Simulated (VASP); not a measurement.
Here is a VASP 6.6.1 calculation.

File INCAR:

```
SYSTEM = Ta
  PREC = Accurate
  ENCUT = 400
  EDIFF = 1E-6
  ISMEAR = -1
  SIGMA = 0.01
  LREAL = .FALSE.
  LASPH = .TRUE.
  NELM = 200
  ALGO = Normal
  ISIF = 2
  LWAVE = .FALSE.
  LCHARG = .FALSE.
  ISPIN = 2
  MAGMOM = 1
  LORBIT = 11
  LMAXMIX = 4
  GGA = RE
  NBANDS = 16
  ISYM = 0
  GGA_COMPAT = .FALSE.
```

Contents of KPOINTS:

```
regular mesh
0
G
  1 1 1
  0 0 0
```

POSCAR

```
Ta
1.0
   14.0000000000      0.0000000000      0.0000000000
    0.0000000000     14.4000000000      0.0000000000
    0.0000000000      0.0000000000     14.8000000000
Ta
1
Direct
    0.5000000000      0.5000000000      0.5000000000
```

Potentials or basis: VASP PAW PBE potentials, release 64 (Ta_pv).

Command:

```bash
$ cat potpaw_PBE.64/Ta_pv/POTCAR > POTCAR
$ mpirun -np 1 vasp_gam > vasp.out
```

Estimate the site moments.

Ta +2.13 μB.

What does it give for the net moment?

3.00 μB per cell.

Predict the band gap on the k mesh.

0.72 eV.

Predict the pressure.

0.0 GPa.

Caveat: the PAW data sets were made with another functional, which shifts forces and pressure a little; spin-orbit coupling is left out, which moves the levels of the heavy elements.

The revPBE single point behind this took 10 min of wall time on one MPI rank of Intel Xeon (Emerald Rapids). The host was shared with other jobs.
